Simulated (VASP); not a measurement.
# Zn48CO48 (a cell with a defect) in VASP: single point with PBE

Aim: the single point of Zn48CO48 (a cell with a defect) with PBE.

Everything below comes from runs of VASP 6.6.1. Logs are shortened: lines on timing, memory, paths and dates and some standing lists are left out, and cuts for length are marked.

**1. The cell of the first run**

The cell holds a defect, 97 atoms: a = 11.362 Å, b = 11.362 Å, c = 10.588 Å, α = 90.00°, β = 90.00°, γ = 120.00°.

**2. Single point, PBE**

File INCAR:

```
PREC = Accurate ; ENCUT = 520
EDIFF = 1E-6 ; ISMEAR = -1
SIGMA = 0.01 ; LREAL = Auto
LASPH = T ; NELM = 120
ALGO = Normal ; ISIF = 2
LWAVE = F ; LCHARG = F
GGA = PE ; NBANDS = 488
GGA_COMPAT = F
```

File KPOINTS:

```
regular mesh
0
Gamma
  1 1 1
```

File POSCAR:

```
Zn48CO48
1.0
    9.8397449800      5.6809794100      0.0000000000
   -9.8397449800      5.6809794100      0.0000000000
    0.0000000000      0.0000000000     10.5880969600
Zn O C
48 48 1
Direct
   -0.0063512954      0.1609473494      0.2547582451
    0.1640359311      0.0024489181      0.2549758479
    0.3183586297      0.3332761911      0.2576128657
    0.0290743381      0.3321100373      0.0116796248
    0.1584228331      0.1628115647      0.0001939914
    0.3006841979     -0.0320574541      0.0116596023
   -0.0067447126      0.1617869926      0.7480195006
    0.1653167603      0.0002897191      0.7475332942
    0.3296398366      0.3330483599      0.7467155835
   -0.0006762388      0.3317085950      0.5020109865
    0.1621759392      0.1651047753      0.5044210513
    0.3303617794     -0.0027726674      0.5020124032
    0.0113193597      0.6797561955      0.2576142824
    0.1656512242      0.5032570266      0.2549777368
    0.3360268946      0.8321454434      0.2547564506
   -0.0041900724      0.8381763727      0.0002858871
    0.1712655637      0.6692405630      0.0001910636
    0.3338953096      0.5072168746      0.0002881538
    0.0000462072      0.6682492972      0.7467107668
    0.1643730008      0.4998209221      0.7475331998
    0.3364263281      0.8333774188      0.7480182728
   -0.0019664237      0.8353297680      0.5032351914
    0.1675099414      0.6677713821      0.5044176513
    0.3316517233      0.5021360197      0.5032355692
    0.4977534857      0.1618051449      0.2546571882
    0.6648411669     -0.0017431819      0.2516187763
    0.8319289214      0.3288837703      0.2546581326
    0.4613366779      0.3268708963      0.0325265250
    0.6648185093      0.1684723123      0.0030896959
    0.8254422452     -0.0050984869      0.0013287562
    0.4968622920      0.1714488787      0.7331952124
    0.6648454542      0.0008550751      0.7485129792
    0.8328421197      0.3394247588      0.7332244906
    0.4927279784      0.3309655544      0.4859022371
    0.6648426376      0.1642254966      0.4994335639
    0.8292560006     -0.0039108159      0.5014126731
    0.4997888073      0.6652657585      0.2523043574
    0.6648405054      0.4977845498      0.2511853650
    0.8298914981      0.8303151880      0.2523023741
    0.5042319920      0.8342958307      0.0013354619
    0.6648453328      0.6634305604      0.0012800223
    0.8683478558      0.5303748690      0.0325327584
    0.5018441635      0.6638835257      0.7483946388
    0.6648367579      0.4808811774      0.7329933820
    0.8278384457      0.8268815104      0.7483948277
    0.5004269274      0.8316771789      0.5014139954
    0.6648418392      0.6623111842      0.5029713102
    0.8369541041      0.5030745161      0.4859093206
   -0.0044677678      0.1636670775      0.4419980302
    0.1659846199      0.0011038223      0.4422170497
    0.3234945956      0.3329364053      0.4420570588
   -0.0010770289      0.3324952341      0.1907423976
    0.1609970267      0.1653681766      0.1883874890
    0.3307656889     -0.0015754446      0.1907349364
   -0.0091681556      0.1619854671      0.9386665080
    0.1666290063      0.0028847220      0.9383626763
    0.3214199352      0.3339667035      0.9384285049
   -0.0029871191      0.3313220532      0.6933089136
    0.1613295202      0.1650032943      0.6928954304
    0.3326860785     -0.0008360815      0.6933096691
    0.0061874246      0.6742830931      0.4420606477
    0.1637013538      0.4999622027      0.4422161997
    0.3341503185      0.8329781855      0.4419975580
   -0.0005157263      0.8362966115      0.1886945319
    0.1686847217      0.6692118198      0.1883868279
    0.3302009340      0.5016552759      0.1886939653
    0.0082559721      0.6773807323      0.9384227437
    0.1630749554      0.5011103422      0.9383638096
    0.3388551939      0.8360031392      0.9386613135
   -0.0014680830      0.8347912933      0.6918903395
    0.1683580654      0.6685178775      0.6928922192
    0.3311554949      0.5011025823      0.6918901506
    0.4973899629      0.1621607465      0.4409661167
    0.6648423311     -0.0014026796      0.4392808280
    0.8322956737      0.3296104913      0.4409671556
    0.4881631464      0.3274280863      0.2107383422
    0.6648371701      0.1669116639      0.1877020023
    0.8294985967     -0.0031792843      0.1893265624
    0.5493168770      0.2465430749      0.9200463536
    0.6648362246      0.0080516217      0.9393932675
    0.7803716169      0.3620845568      0.9200318090
    0.4841682071      0.3271728782      0.6712335585
    0.6648477922      0.1672708723      0.6891319590
    0.8279267276     -0.0055808497      0.6908291478
    0.4998633658      0.6650438663      0.4408887657
    0.6648421100      0.4979047551      0.4385265849
    0.8298201037      0.8300213284      0.4408869713
    0.5001789807      0.8321625846      0.1893317569
    0.6648402745      0.6626686735      0.1882127645
    0.8415199020      0.5041028240      0.2107412700
    0.5025586197      0.6665364466      0.9389530562
    0.6648430517      0.4708658700      0.9924630498
    0.8271336210      0.8288204533      0.9389531507
    0.5017587998      0.8313375650      0.6908319812
    0.6648411244      0.6533907260      0.6938963657
    0.8455159029      0.5078394686      0.6712266639
    0.6648410788      0.3822264373     -0.1056975587
```

Potentials or basis: VASP PAW PBE potentials, release 64 (Zn, O, C).

Started as:

```sh
$ cat potpaw_PBE.64/Zn/POTCAR potpaw_PBE.64/O/POTCAR potpaw_PBE.64/C/POTCAR > POTCAR
$ mpirun -np 1 vasp_gam > vasp.out
```

OUTCAR:

```text
PREC = Accurate
   ENCUT = 520
   EDIFF = 1E-6
   ISMEAR = -1
   LREAL = Auto
   LASPH = T
   NELM = 120
   ISIF = 2
   GGA = PE

 ion  position               nearest neighbor table
   1  0.994  0.161  0.255-  49 1.98  78 1.99  53 2.00  52 2.04
   2  0.164  0.002  0.255-  50 1.98  53 2.00  64 2.01  54 2.03
   3  0.318  0.333  0.258-  51 1.95  66 1.99  53 1.99  76 2.03  28 2.91
   4  0.029  0.332  0.012-  55 1.92  68 1.92  52 1.93   5 2.95  18 3.01
   5  0.158  0.163  0.000-  56 1.98  53 1.99  55 2.01  57 2.01   4 2.95  28 3.00
   6  0.301  0.968  0.012-  69 1.92  56 1.92  54 1.93  17 2.95  16 3.01
   7  0.993  0.162  0.748-  59 1.98  84 1.98  58 1.99  55 2.02
   8  0.165  0.000  0.748-  70 1.98  59 1.98  60 1.99  56 2.02
   9  0.330  0.333  0.747-  82 1.96  72 1.99  59 1.99  57 2.03
  10  0.999  0.332  0.502-  49 1.99  62 1.99  75 1.99  58 2.03
  11  0.162  0.165  0.504-  51 1.98  59 2.00  50 2.00  49 2.00
  12  0.330  0.997  0.502-  63 1.99  50 1.99  73 1.99  60 2.03
  13  0.011  0.680  0.258-  61 1.95  64 1.99  65 1.99  90 2.03  42 2.91
  14  0.166  0.503  0.255-  62 1.98  65 2.00  66 2.01  52 2.03
  15  0.336  0.832  0.255-  63 1.98  88 1.99  65 2.00  54 2.04
  16  0.996  0.838  0.000-  93 1.98  64 2.00  67 2.01  56 2.02   6 3.01
  17  0.171  0.669  0.000-  68 1.98  65 1.99  69 2.01  67 2.01   6 2.95  42 3.00
  18  0.334  0.507  0.000-  91 1.98  66 2.00  57 2.01  68 2.02   4 3.01
  19  0.000  0.668  0.747-  96 1.96  70 1.99  71 1.99  67 2.03
  20  0.164  0.500  0.748-  72 1.98  71 1.98  58 1.99  68 2.02
  21  0.336  0.833  0.748-  71 1.98  94 1.98  60 1.99  69 2.02
  22  0.998  0.835  0.503-  61 1.99  87 1.99  70 2.00  50 2.00
  23  0.168  0.668  0.504-  61 1.98  71 2.00  62 2.00  63 2.00
  24  0.332  0.502  0.503-  51 1.99  85 1.99  72 2.00  62 2.00
  25  0.498  0.162  0.255-  73 1.97  76 1.99  54 2.00  77 2.00
  26  0.665  0.998  0.252-  74 1.99  78 1.99  88 1.99  77 2.03
  27  0.832  0.329  0.255-  75 1.97  90 1.99  52 2.00  77 2.00
  28  0.461  0.327  0.033-  76 1.91  57 1.91  79 2.04  92 2.10  97 2.54   3 2.91   5 3.00
  29  0.665  0.168  0.003-  80 1.94  77 1.95  79 2.11  81 2.11
  30  0.825  0.995  0.001-  78 1.99  55 2.00  93 2.01  80 2.01
  31  0.497  0.171  0.733-  82 1.96  60 1.96  83 1.99  79 2.12
  32  0.665  0.001  0.749-  84 1.99  94 1.99  83 1.99  80 2.02
  33  0.833  0.339  0.733-  96 1.96  58 1.96  83 1.99  81 2.12
  34  0.493  0.331  0.486-  82 1.96  51 1.99  86 1.99  73 2.00
  35  0.665  0.164  0.499-  74 1.99  75 1.99  73 1.99  83 2.01
  36  0.829  0.996  0.501-  74 1.99  87 2.00  49 2.00  84 2.01
  37  0.500  0.665  0.252-  85 2.00  88 2.01  89 2.01  66 2.01
  38  0.665  0.498  0.251-  86 1.98  89 1.99  76 2.02  90 2.02
  39  0.830  0.830  0.252-  87 2.00  78 2.01  89 2.01  64 2.01
  40  0.504  0.834  0.001-  88 1.99  69 2.00  91 2.01  80 2.01
  41  0.665  0.663  0.001-  93 1.98  91 1.98  89 1.98  92 2.19
  42  0.868  0.530  0.033-  90 1.91  67 1.91  81 2.04  92 2.10  97 2.54  13 2.91  17 3.00
  43  0.502  0.664  0.748-  72 1.99  94 2.00  95 2.00  91 2.02
  44  0.665  0.481  0.733-  95 2.00  82 2.03  96 2.03  97 2.04
  45  0.828  0.827  0.748-  70 1.99  84 2.00  95 2.00  93 2.02
  46  0.500  0.832  0.501-  74 1.99  85 2.00  63 2.00  94 2.01
[... 369 lines left out ...]
   ISMEAR =    -1;   SIGMA  =   0.01  broadening in eV -4-tet -1-fermi 0-gaus
   EFERMI_NEDOS =   21; number of points for ismear=-14 and -15
   IALGO  =     38    algorithm
   IMIX   =      4    mixing-type and parameters
     AMIX     =   0.40;   BMIX     =  1.00
     AMIX_MAG =   1.60;   BMIX_MAG =  1.00
  volume/ion in A,a.u.               =      12.20        82.35
  Fermi-wavevector in a.u.,A,eV,Ry     =   1.476261  2.789728 29.651801  2.179346
  Thomas-Fermi vector in A             =   2.590809
   LORBIT       =      0    0 simple, 1 ext, 2 COOP (PROOUT), +10 PAW based schemes
   GGA     = PE    functional components
   LHFCALC =     F    Hartree Fock is set to
   AEXX    =    0.0000 exact exchange contribution
   IVDW    =     0    specifies the selected vdW correction
   LEPSILON=     F    determine dielectric tensor
   LRPA    =     F    only Hartree local field effects (RPA)
 non-spin polarized calculation
  energy-cutoff  :      520.00
  volume of cell :     1183.74
 maximum number of plane-waves:     15968
 NGX is ok and might be reduce to    90
   NGX = 43   NGY = 43   NGZ = 39

 number of electron     867.9999976 magnetization

 Free energy of the ion-electron system (eV)
  ---------------------------------------------------
  ext. energy  EPLUGINS =         0.00000000
  ---------------------------------------------------
  free energy    TOTEN  =      -432.90002508 eV

  energy without entropy =     -432.90002508  energy(sigma->0) =     -432.90002508

 E-fermi :   2.3614     XC(G=0): -10.7704

 val. band max:        2.1202029263   @ k =   0.0000   0.0000   0.0000
 cond. band min:       4.0930848973   @ k =   0.0000   0.0000   0.0000
 fundamental gap:      1.9728819711
 Fermi energy:         2.3614406525

 k-point     1 :       0.0000    0.0000    0.0000
  band No.  band energies     occupation
      1     -20.2446      2.00000
      2     -17.5693      2.00000
      3     -17.5287      2.00000
      4     -16.9348      2.00000
      5     -16.6916      2.00000
      6     -16.6759      2.00000
[... 438 lines left out ...]
    445       5.7469      0.00000
    446       5.7683      0.00000
 [bands above 446 left out]

------------------------ aborting loop because EDIFF is reached ----------------------------------------

  FORCE on cell =-STRESS in cart. coord.  units (eV):
  Direction    XX          YY          ZZ          XY          YZ          ZX
  --------------------------------------------------------------------------------------
  -------------------------------------------------------------------------------------
  Total       19.6550456     23.9165086     31.1515822      3.6846685      0.2615858     -0.4860925
  in kB       26.6029425     32.3707975     42.1634101      4.9871684      0.3540542     -0.6579223
  external PRESSURE =      33.7123834 kB  Pullay stress =       0.0000000 kB

 VOLUME and BASIS-vectors are now :
 -----------------------------------------------------------------------------
  energy-cutoff  :      520.00
  volume of cell :     1183.74
      direct lattice vectors                 reciprocal lattice vectors
     9.839744980  5.680979410  0.000000000     0.050814325  0.088012993  0.000000000
    -9.839744980  5.680979410  0.000000000    -0.050814325  0.088012993  0.000000000
     0.000000000  0.000000000 10.588096960     0.000000000  0.000000000  0.094445678

 POSITION                                       TOTAL-FORCE (eV/Angst)
 -----------------------------------------------------------------------------------
      8.19357      6.55924      2.69741        -0.004942      0.003793     -0.002423
      1.58997      0.94580      2.69971         0.006634      0.003628     -0.003077
     -0.14678      3.70192      2.72763        -0.004827     -0.001105     -0.013825
     -2.98179      2.05188      0.12366        -0.028600     -0.015100     -0.009616
     -0.04318      1.82493      0.00205        -0.004406     -0.000338     -0.002656
     -6.56565      7.20704      0.12345        -0.000983      0.030464     -0.010227
[... 89 lines left out ...]
      3.32265      7.68838      7.10701        -0.014908      0.007804      0.006787
      2.78086      5.94837      9.46896        -0.056840      0.033050     -0.149581
 -----------------------------------------------------------------------------------
    total drift:                               -0.007787     -0.020153      0.009259

  FREE ENERGIE OF THE ION-ELECTRON SYSTEM (eV)
  ---------------------------------------------------
  free  energy   TOTEN  =      -432.9000250836 eV

  energy  without entropy=     -432.9000250836  energy(sigma->0) =     -432.90002508
```

Run time: 70 min. Hardware: 1 thread of AMD EPYC 7R13, shared host; peak memory 1.3 GiB.

What came out:

```yaml
Free_energy: -432.9000 eV
Pressure: 3.4 GPa
Largest_force: 0.163 eV/Å
Band_gap_on_the_k_mesh: 1.97 eV
```

Forces in eV/Å, atoms in the order of the input:
```
Zn  -0.005  0.004 -0.002
Zn   0.007  0.004 -0.003
Zn  -0.005 -0.001 -0.014
Zn  -0.029 -0.015 -0.010
Zn  -0.004  0.000 -0.003
Zn  -0.001  0.030 -0.010
Zn  -0.001  0.000  0.005
Zn   0.004  0.003  0.005
Zn  -0.003  0.000  0.014
Zn   0.000  0.002  0.006
Zn   0.001 -0.002  0.004
Zn  -0.001 -0.001  0.006
Zn   0.000  0.004 -0.013
Zn  -0.001 -0.007 -0.003
Zn  -0.005  0.004 -0.002
Zn   0.000  0.004 -0.002
Zn  -0.002  0.004 -0.003
Zn  -0.004 -0.002 -0.002
Zn   0.000  0.001  0.014
Zn  -0.001 -0.005  0.005
Zn   0.001  0.003  0.004
Zn  -0.003  0.001  0.003
Zn   0.003 -0.001  0.002
Zn  -0.003  0.003  0.003
Zn   0.008  0.001 -0.010
Zn  -0.009  0.005 -0.004
Zn   0.005 -0.005 -0.010
Zn   0.001 -0.014 -0.007
Zn  -0.007  0.005 -0.010
Zn   0.002 -0.005 -0.006
Zn   0.010 -0.006  0.023
Zn  -0.004  0.002  0.007
Zn   0.010 -0.004  0.021
Zn   0.004  0.002 -0.020
Zn  -0.002  0.001  0.002
Zn   0.000  0.000  0.001
Zn   0.001  0.002 -0.001
Zn   0.006 -0.003 -0.018
Zn   0.000 -0.002 -0.003
Zn   0.007  0.002 -0.006
Zn   0.037 -0.021 -0.017
Zn   0.014  0.005 -0.008
Zn   0.001  0.004  0.002
Zn   0.013 -0.006  0.023
Zn  -0.003 -0.003  0.002
Zn   0.000  0.000  0.001
Zn  -0.003  0.002  0.006
Zn   0.001 -0.003 -0.021
O    0.001 -0.002  0.003
O   -0.002  0.001  0.006
O    0.001 -0.001  0.015
O   -0.005 -0.003  0.026
O    0.000 -0.001 -0.006
O   -0.002  0.005  0.028
O    0.011 -0.022 -0.022
O   -0.021  0.001 -0.021
O   -0.028 -0.011 -0.036
O    0.014  0.003  0.001
O   -0.006  0.002  0.003
O    0.003 -0.012  0.002
O    0.002  0.000  0.013
O   -0.001 -0.001  0.006
O    0.003  0.000  0.007
O   -0.007  0.001 -0.002
O   -0.002  0.000 -0.006
O   -0.005  0.003 -0.001
O   -0.004  0.027 -0.035
O   -0.013  0.015 -0.022
O    0.029  0.008 -0.021
O   -0.003  0.000  0.002
O   -0.002  0.000  0.005
O   -0.001  0.000  0.003
O    0.001 -0.001  0.010
O   -0.001 -0.001  0.002
O    0.001 -0.002  0.012
O    0.004  0.007  0.046
O    0.003 -0.001  0.017
O    0.003 -0.004  0.002
O    0.026 -0.117  0.008
O    0.013 -0.009 -0.014
O    0.114  0.037  0.009
O   -0.016  0.011  0.005
O    0.002 -0.002  0.012
O    0.006 -0.003  0.002
O    0.004  0.000  0.003
O    0.004 -0.001  0.010
O    0.000 -0.006  0.000
O    0.004 -0.003 -0.001
O   -0.001 -0.002  0.007
O   -0.003 -0.008  0.046
O   -0.006  0.005 -0.011
O   -0.091  0.056  0.083
O   -0.010  0.005 -0.013
O    0.008 -0.001 -0.001
O    0.003 -0.001  0.007
O   -0.015  0.008  0.007
C   -0.057  0.033 -0.150
```

Stress tensor (GPa, compression positive):
```
 2.66  0.50 -0.07
 0.50  3.24  0.04
-0.07  0.04  4.22
```

Levels at points of the mesh, in eV from the valence-band top:
| k point | band 430 | band 431 | band 432 | band 433 | band 434 | band 435 | band 436 | band 437 | band 438 | band 439 |
| --- | --- | --- | --- | --- | --- | --- | --- | --- | --- | --- |
| (0.00, 0.00, 0.00) | -1.25 | -1.11 | -1.10 | -0.74 | 0.00 | 1.97 | 2.01 | 2.14 | 2.32 | 2.38 |

Caveat: the k points lie up to 0.64 Å⁻¹ apart.
